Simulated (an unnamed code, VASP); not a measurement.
# GaP in VASP and in the unnamed code

The input INCAR:

```
ALGO     = Normal         # electronic algorithm
EDIFF    = 1E-6           # SCF threshold, eV
ENCUT    = 500            # plane-wave cutoff, eV
GGA      = PE             # functional
GGA_COMPAT= False        
ISIF     = 2              # what is computed and relaxed
ISMEAR   = 0              # smearing method
LASPH    = True           # aspherical terms in the spheres
LCHARG   = False          # write CHGCAR
LREAL    = False          # projectors in reciprocal space
LWAVE    = False          # write WAVECAR
NBANDS   = 16             # bands
NELM     = 120            # most SCF steps
PREC     = Accurate       # precision mode
SIGMA    = 0.02           # smearing width, eV
```

KPOINTS

```
k-points
0
Gamma
  12 12 12
```

File POSCAR:

```
GaP
1.0
    0.0000000000      2.8070530913      2.8070530913
    2.8070530913      0.0000000000      2.8070530913
    2.8070530913      2.8070530913      0.0000000000
Ga P
1 1
Direct
    0.0000000000      0.0000000000      0.0000000000
    0.2500000000      0.2500000000      0.2500000000
```

Input for the unnamed code:

```yaml
crystal:
  lattice:
    - [0.0, 2.8070530913, 2.8070530913]
    - [2.8070530913, 0.0, 2.8070530913]
    - [2.8070530913, 2.8070530913, 0.0]
  atoms:
    - { symbol: Ga, position: [0.0, 0.0, 0.0] }
    - { symbol: P, position: [0.25, 0.25, 0.25] }
basis:
  ecutwfc: 420
kpoints:
  mp_grid: { grid: [12, 12, 12] }
hamiltonian:
  xc: pbe
scf:
  occupations: { method: gaussian, width: 0.02 }
output:
  forces: true
  stress: true
  eigenvalues: true
```

Alike in both runs: task single point; functional PBE; k mesh 12 × 12 × 12; occupations gaussian, width 0.02 eV; no spin polarisation.

|  | VASP | unnamed code |
| --- | --- | --- |
| version | VASP 6.6.1 | unnamed code |
| potentials or method | VASP PAW PBE potentials, release 64 (Ga_d, P) | scalar-relativistic, plane waves, PAW |
| plane-wave cutoff (eV) | 500 | 420 |
| valence electrons in the cell | 18 | 18 |

The unnamed code gave:

| Quantity | Value |
| --- | --- |
| gap on the k mesh at the Fermi level (eV) | 1.11 |
| least direct gap on the mesh (eV) | 1.11 |
| pressure (GPa) | -3.9 |

Task: Estimate VASP's values.

Result: gap on the k mesh at the Fermi level (eV): 1.11; least direct gap on the mesh (eV): 1.11; pressure (GPa): -4.0.

Time and hardware:

- unnamed code: 3.7 s of wall time on 1 thread of an Intel Xeon at 2.3 GHz, started by `dft run input.yaml --threads 1 --pin off --max-ram 3072MiB --backend cpu --events-out ev --progress --plain --runs-dir out`.

Each run was timed once on a shared host, so it is rough. A run may also have computed things that aren't shown. The unnamed code was a development build.
